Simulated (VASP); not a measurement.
# BaZrO3 (Pm-3m) in VASP: single point with PBE

Aim: the single point of BaZrO3 with PBE.

Everything below comes from runs of VASP 6.6.1. Logs are shortened: lines on timing, memory, paths and dates and some standing lists are left out, and cuts for length are marked.

## (1) The cell of the first run

It takes space group Pm-3m (No. 221, cubic). Conventional cell: a = 4.191 Å, b = 4.191 Å, c = 4.191 Å, α = 90.00°, β = 90.00°, γ = 90.00°. Within 3.9 Å of Ba (site symmetry m-3m) lie 12 O at 2.96 Å and 8 Zr at 3.63 Å. Zr (site symmetry m-3m) has 6 O at 2.10 Å within 2.8 Å. Within 2.8 Å of O (site symmetry 4/mmm) lie 2 Zr at 2.10 Å.

## (2) Single point, PBE

Contents of POSCAR:

```
BaZrO3
1.0
    4.1913400000      0.0000000000      0.0000000000
    0.0000000000      4.1913400000      0.0000000000
    0.0000000000      0.0000000000      4.1913400000
Ba Zr O
1 1 3
Direct
    0.0000000000      0.0000000000      0.0000000000
    0.5000000000      0.5000000000      0.5000000000
    0.0000000000      0.5000000000      0.5000000000
    0.5000000000      0.0000000000      0.5000000000
    0.5000000000      0.5000000000      0.0000000000
```

Contents of INCAR.step1:

```
PREC = Accurate ; ENCUT = 520
EDIFF = 1E-6 ; ISMEAR = 0
SIGMA = 0.01 ; LREAL = False
LASPH = True ; NELM = 120
ALGO = Normal ; ISIF = 2
LWAVE = False ; LCHARG = True
LMAXMIX = 4 ; GGA = PE
NBANDS = 28 ; GGA_COMPAT = False
NEDOS = 2001 ; LORBIT = 11
```

Contents of KPOINTS.step1:

```
Automatic mesh
0
Gamma
  4 4 4
```

Contents of INCAR.step2:

```
PREC = Accurate ; ENCUT = 520
EDIFF = 1E-6 ; ISMEAR = -5
SIGMA = 0.01 ; LREAL = False
LASPH = True ; NELM = 120
ALGO = Normal ; ISIF = 2
LWAVE = False ; LCHARG = False
LMAXMIX = 4 ; GGA = PE
LORBIT = 10 ; NBANDS = 28
NEDOS = 1001 ; ICHARG = 11
GGA_COMPAT = False
```

Contents of KPOINTS.step2:

```
Automatic mesh
0
Gamma
  6 6 6
```

Potentials or basis: VASP PAW PBE potentials, release 64 (Ba_sv, Zr_sv, O).

Launch:

```console
cat potpaw_PBE.64/Ba_sv/POTCAR potpaw_PBE.64/Zr_sv/POTCAR potpaw_PBE.64/O/POTCAR > POTCAR
cp INCAR.step1 INCAR
cp KPOINTS.step1 KPOINTS
mpirun -np 1 vasp_std > vasp.out
cp INCAR.step2 INCAR
cp KPOINTS.step2 KPOINTS
mpirun -np 1 vasp_std > vasp.out
```

OUTCAR:

```text
PREC = Accurate
   ENCUT = 520
   EDIFF = 1E-6
   ISMEAR = -5
   LREAL = False
   LASPH = True
   NELM = 120
   ISIF = 2
   GGA = PE
   LORBIT = 10
   ICHARG = 11

 ion  position               nearest neighbor table
   1  0.000  0.000  0.000-   3 2.96   4 2.96   5 2.96   3 2.96   4 2.96   3 2.96   5 2.96   3 2.96
                             4 2.96   5 2.96   4 2.96   5 2.96   2 3.63   2 3.63   2 3.63   2 3.63
   2  0.500  0.500  0.500-   3 2.10   4 2.10   5 2.10   5 2.10   4 2.10   3 2.10   1 3.63   1 3.63
                             1 3.63   1 3.63   1 3.63   1 3.63   1 3.63   1 3.63
   3  0.000  0.500  0.500-   2 2.10   2 2.10   1 2.96   1 2.96   1 2.96   1 2.96
   4  0.500  0.000  0.500-   2 2.10   2 2.10   1 2.96   1 2.96   1 2.96   1 2.96
   5  0.500  0.500  0.000-   2 2.10   2 2.10   1 2.96   1 2.96   1 2.96   1 2.96

  LATTYP: Found a simple cubic cell.
 ALAT       =     4.1913400000

  Lattice vectors:

 A1 = (   4.1913400000,   0.0000000000,   0.0000000000)
 A2 = (   0.0000000000,   4.1913400000,   0.0000000000)
 A3 = (   0.0000000000,   0.0000000000,   4.1913400000)

Analysis of symmetry for initial positions (statically):
=====================================================================
 Subroutine PRICEL returns:
 Original cell was already a primitive cell.

 Routine SETGRP: Setting up the symmetry group for a
 simple cubic supercell.

 Subroutine GETGRP returns: Found 48 space group operations
 (whereof 48 operations were pure point group operations)
 out of a pool of 48 trial point group operations.

The static configuration has the point symmetry O_h .

Analysis of symmetry for dynamics (positions and initial velocities):
=====================================================================
 Subroutine PRICEL returns:
 Original cell was already a primitive cell.

 Routine SETGRP: Setting up the symmetry group for a
 simple cubic supercell.

 Subroutine GETGRP returns: Found 48 space group operations
 (whereof 48 operations were pure point group operations)
 out of a pool of 48 trial point group operations.

The dynamic configuration has the point symmetry O_h .

 Subroutine INISYM returns: Found 48 space group operations
 (whereof 48 operations are pure point group operations),
 and found     1 'primitive' translations

----------------------------------------------------------------------------------------

                                     Primitive cell

  volume of cell :      73.6307

  direct lattice vectors                    reciprocal lattice vectors
     4.191340000  0.000000000  0.000000000     0.238587182  0.000000000  0.000000000
     0.000000000  4.191340000  0.000000000     0.000000000  0.238587182  0.000000000
     0.000000000  0.000000000  4.191340000     0.000000000  0.000000000  0.238587182

  length of vectors
     4.191340000  4.191340000  4.191340000     0.238587182  0.238587182  0.238587182

  position of ions in fractional coordinates (direct lattice)
     0.000000000  0.000000000  0.000000000
     0.500000000  0.500000000  0.500000000
     0.000000000  0.500000000  0.500000000
     0.500000000  0.000000000  0.500000000
     0.500000000  0.500000000  0.000000000

  ion indices of the primitive-cell ions
   primitive index   ion index
                 1           1
                 2           2
                 3           3
                 4           4
                 5           5

----------------------------------------------------------------------------------------

 KPOINTS: Automatic mesh

Automatic generation of k-mesh.
 Grid dimensions read from file:
 generate k-points for:    6    6    6

 Generating k-lattice:

  Cartesian coordinates                     Fractional coordinates (reciprocal lattice)
     0.039764530  0.000000000  0.000000000     0.166666667  0.000000000  0.000000000
     0.000000000  0.039764530  0.000000000     0.000000000  0.166666667  0.000000000
     0.000000000  0.000000000  0.039764530     0.000000000  0.000000000  0.166666667

  Length of vectors
     0.039764530  0.039764530  0.039764530

  Shift w.r.t. Gamma in fractional coordinates (k-lattice)
     0.000000000  0.000000000  0.000000000

 TETIRR: Found    104 inequivalent tetrahedra from     1296

 Subroutine IBZKPT returns following result:
 ===========================================

 Found     20 irreducible k-points:

 Following reciprocal coordinates:
            Coordinates               Weight
  0.000000  0.000000  0.000000      1.000000
  0.166667  0.000000  0.000000      6.000000
  0.333333  0.000000  0.000000      6.000000
  0.500000  0.000000  0.000000      3.000000
  0.166667  0.166667  0.000000     12.000000
  0.333333  0.166667  0.000000     24.000000
[... 12 lines left out ...]
  0.500000  0.500000  0.333333      6.000000
  0.500000  0.500000  0.500000      1.000000
   k-points           NKPTS =     20   k-points in BZ     NKDIM =     20   number of bands    NBANDS=     28
   number of dos      NEDOS =   1001   number of ions     NIONS =      5
   total plane-waves  NPLWV =  32768
   dimension x,y,z NGX =    32 NGY =   32 NGZ =   32
   dimension x,y,z NGXF=    64 NGYF=   64 NGZF=   64
   ions per type =               1   1   3
   NGX,Y,Z   is equivalent  to a cutoff of  12.69, 12.69, 12.69 a.u.
   NGXF,Y,Z  is equivalent  to a cutoff of  25.39, 25.39, 25.39 a.u.
 SYSTEM =  unknown system
   PREC   = accura    normal or accurate (medium, high low for compatibility)
   ISTART =      0    job   : 0-new  1-cont  2-samecut
   ICHARG =     11    charge: 1-file 2-atom 10-const
   ISPIN  =      1    spin polarized calculation?
   LNONCOLLINEAR =      F non collinear calculations
   LSORBIT =      F    spin-orbit coupling
   LASPH  =      T    aspherical Exc in radial PAW
   ENCUT  =  520.0 eV  38.22 Ry    6.18 a.u.   7.79  7.79  7.79*2*pi/ulx,y,z
   NELM   =    120;   NELMIN=  2; NELMDL=  0     # of ELM steps
   EDIFF  = 0.1E-05   stopping-criterion for ELM
   LREAL  =      F    real-space projection
   EDIFFG = 0.1E-04   stopping-criterion for IOM
   NSW    =      0    number of steps for IOM
   IBRION =     -1    ionic relax: 0-MD 1-quasi-New 2-CG
   NFREE  =      0    steps in history (QN), initial steepest desc. (CG)
   ISIF   =      2    stress and relaxation
   ISYM   =      2    0-nonsym 1-usesym 2-fastsym
   POTIM  = 0.5000    time-step for ionic-motion
   TEBEG  =    0.0;   TEEND  =   0.0 temperature during run
   PSTRESS=    0.0 pullay stress
   NELECT =      40.0000    total number of electrons
   NUPDOWN=      -1.0000    fix difference up-down
   EMIN   =  10.00;   EMAX   =-10.00  energy-range for DOS
   EFERMI =   0.00;   METHOD = LEGACY
   ISMEAR =    -5;   SIGMA  =   0.01  broadening in eV -4-tet -1-fermi 0-gaus
   EFERMI_NEDOS =   21; number of points for ismear=-14 and -15
   IALGO  =     38    algorithm
   IMIX   =      4    mixing-type and parameters
     AMIX     =   0.40;   BMIX     =  1.00
     AMIX_MAG =   1.60;   BMIX_MAG =  1.00
  volume/ion in A,a.u.               =      14.73        99.38
  Fermi-wavevector in a.u.,A,eV,Ry     =   1.335802  2.524299 24.277770  1.784366
  Thomas-Fermi vector in A             =   2.464478
   LORBIT       =     10    0 simple, 1 ext, 2 COOP (PROOUT), +10 PAW based schemes
   GGA     = PE    functional components
   LHFCALC =     F    Hartree Fock is set to
   AEXX    =    0.0000 exact exchange contribution
   IVDW    =     0    specifies the selected vdW correction
   LEPSILON=     F    determine dielectric tensor
   LRPA    =     F    only Hartree local field effects (RPA)
 non-spin polarized calculation
 Fermi weights with tetrahedron method with Bloechl corrections
  energy-cutoff  :      520.00
  volume of cell :       73.63
 maximum number of plane-waves:      2008
 NGX is ok and might be reduce to    32

 number of electron      40.0000000 magnetization

 Free energy of the ion-electron system (eV)
  ---------------------------------------------------
  ext. energy  EPLUGINS =         0.00000000
  ---------------------------------------------------
  free energy    TOTEN  =       -41.68615820 eV

  energy without entropy =      -41.68615820  energy(sigma->0) =      -41.68615820

 E-fermi :   3.8325     XC(G=0): -10.7712

 val. band max:        3.7921202371   @ k =   0.5000   0.5000   0.5000
 cond. band min:       6.9751580960   @ k =   0.0000   0.0000   0.0000
 fundamental gap:      3.1830378589
 Fermi energy:         3.8325067229

 k-point     1 :       0.0000    0.0000    0.0000
  band No.  band energies     occupation
      1     -43.2377      2.00000
      2     -21.5254      2.00000
      3     -21.3980      2.00000
      4     -21.3980      2.00000
      5     -21.3980      2.00000
      6     -12.5801      2.00000
[... 20 lines left out ...]
     27      11.2318      0.00000
     28      11.2318      0.00000

 k-point     2 :       0.1667    0.0000    0.0000
  band No.  band energies     occupation
      1     -43.2368      2.00000
      2     -21.6065      2.00000
      3     -21.3963      2.00000
      4     -21.3963      2.00000
      5     -21.3656      2.00000
      6     -12.5868      2.00000
[... 20 lines left out ...]
     27      11.2329      0.00000
     28      12.0097      0.00000

 k-point     3 :       0.3333    0.0000    0.0000
  band No.  band energies     occupation
      1     -43.2351      2.00000
      2     -21.7387      2.00000
      3     -21.3928      2.00000
      4     -21.3928      2.00000
      5     -21.3253      2.00000
      6     -12.6916      2.00000
[... 20 lines left out ...]
     27      11.3899      0.00000
     28      11.6408      0.00000

 k-point     4 :       0.5000    0.0000    0.0000
  band No.  band energies     occupation
      1     -43.2343      2.00000
      2     -21.7992      2.00000
      3     -21.3911      2.00000
      4     -21.3911      2.00000
      5     -21.3084      2.00000
      6     -12.7513      2.00000
[... 20 lines left out ...]
     27      11.2140      0.00000
     28      12.3109      0.00000

 k-point     5 :       0.1667    0.1667    0.0000
  band No.  band energies     occupation
      1     -43.2360      2.00000
      2     -21.6244      2.00000
      3     -21.4611      2.00000
      4     -21.3946      2.00000
      5     -21.3323      2.00000
      6     -12.5367      2.00000
[... 20 lines left out ...]
     27      11.6720      0.00000
     28      11.9113      0.00000

 k-point     6 :       0.3333    0.1667    0.0000
  band No.  band energies     occupation
      1     -43.2343      2.00000
      2     -21.7140      2.00000
      3     -21.4712      2.00000
      4     -21.3912      2.00000
      5     -21.3258      2.00000
      6     -12.5788      2.00000
[... 339 lines left out ...]
      5     -21.3834      2.00000
      6     -11.8016      2.00000
[... 20 lines left out ...]
     27      12.0833      0.00000
     28      12.0833      0.00000

 k-point    18 :       0.5000    0.3333    0.3333
  band No.  band energies     occupation
      1     -43.2293      2.00000
      2     -21.6499      2.00000
      3     -21.5755      2.00000
      4     -21.5736      2.00000
      5     -21.3997      2.00000
      6     -11.7431      2.00000
[... 20 lines left out ...]
     27      12.0484      0.00000
     28      12.7332      0.00000

 k-point    19 :       0.5000    0.5000    0.3333
  band No.  band energies     occupation
      1     -43.2285      2.00000
      2     -21.6339      2.00000
      3     -21.6339      2.00000
      4     -21.5723      2.00000
      5     -21.4049      2.00000
      6     -11.6473      2.00000
[... 20 lines left out ...]
     27      12.3083      0.00000
     28      13.0563      0.00000

 k-point    20 :       0.5000    0.5000    0.5000
  band No.  band energies     occupation
      1     -43.2276      2.00000
      2     -21.6314      2.00000
      3     -21.6314      2.00000
      4     -21.6314      2.00000
      5     -21.3958      2.00000
      6     -11.3636      2.00000
[... 20 lines left out ...]
     27      12.9345      0.00000
     28      12.9345      0.00000

------------------------ aborting loop because EDIFF is reached ----------------------------------------

  FORCE on cell =-STRESS in cart. coord.  units (eV):
  Direction    XX          YY          ZZ          XY          YZ          ZX
  --------------------------------------------------------------------------------------
  -------------------------------------------------------------------------------------
  Total        2.2791174      2.2791174      2.2791174     -0.0000000      0.0000000     -0.0000000
  in kB       49.5927963     49.5927963     49.5927963     -0.0000000      0.0000000     -0.0000000
  external PRESSURE =      49.5927963 kB  Pullay stress =       0.0000000 kB

 VOLUME and BASIS-vectors are now :
 -----------------------------------------------------------------------------
  energy-cutoff  :      520.00
  volume of cell :       73.63
      direct lattice vectors                 reciprocal lattice vectors
     4.191340000  0.000000000  0.000000000     0.238587182  0.000000000  0.000000000
     0.000000000  4.191340000  0.000000000     0.000000000  0.238587182  0.000000000
     0.000000000  0.000000000  4.191340000     0.000000000  0.000000000  0.238587182

 POSITION                                       TOTAL-FORCE (eV/Angst)
 -----------------------------------------------------------------------------------
      0.00000      0.00000      0.00000         0.000000      0.000000      0.000000
      2.09567      2.09567      2.09567         0.000000      0.000000      0.000000
      0.00000      2.09567      2.09567         0.000000      0.000000      0.000000
      2.09567      0.00000      2.09567         0.000000      0.000000      0.000000
      2.09567      2.09567      0.00000         0.000000      0.000000      0.000000
 -----------------------------------------------------------------------------------
    total drift:                                0.000000     -0.000000     -0.000000

  FREE ENERGIE OF THE ION-ELECTRON SYSTEM (eV)
  ---------------------------------------------------
  free  energy   TOTEN  =       -41.6861581958 eV

  energy  without entropy=      -41.6861581958  energy(sigma->0) =      -41.68615820

 total charge

# of ion       s       p       d       tot
------------------------------------------
    1        2.002   5.634   0.271   7.907
    2        2.200   6.087   1.433   9.720
    3        1.562   3.486   0.000   5.048
    4        1.562   3.486   0.000   5.048
    5        1.562   3.486   0.000   5.048
--------------------------------------------------
tot          8.886  22.180   1.704  32.770
```

Run time: 30 s. Hardware: 1 thread of Intel Xeon 8481C, shared host; peak memory 0.19 GiB.

What came out:

| Quantity | Value |
| --- | --- |
| Valence electrons inside the program's atomic spheres | Ba 7.91; Zr 9.72; O 5.05 |

Levels at points of the mesh, in eV from the valence-band top:
| k point | band 16 | band 17 | band 18 | band 19 | band 20 | band 21 | band 22 | band 23 | band 24 | band 25 |
| --- | --- | --- | --- | --- | --- | --- | --- | --- | --- | --- |
| (0.00, 0.00, 0.00) | -0.98 | -0.98 | -0.22 | -0.22 | -0.22 | 3.18 | 3.18 | 3.18 | 4.65 | 4.65 |
| (0.50, 0.00, 0.00) | -1.73 | -1.73 | -1.68 | -0.45 | -0.45 | 3.63 | 5.70 | 5.70 | 6.43 | 6.68 |
| (0.50, 0.50, 0.00) | -2.40 | -0.93 | -0.93 | -0.79 | -0.08 | 5.67 | 5.67 | 6.45 | 6.50 | 7.69 |
| (0.50, 0.50, 0.50) | -2.54 | -2.54 | 0.00 | 0.00 | 0.00 | 5.98 | 5.98 | 5.98 | 6.99 | 6.99 |

Caveat: spin-orbit coupling is left out, which moves the levels of the heavy elements.
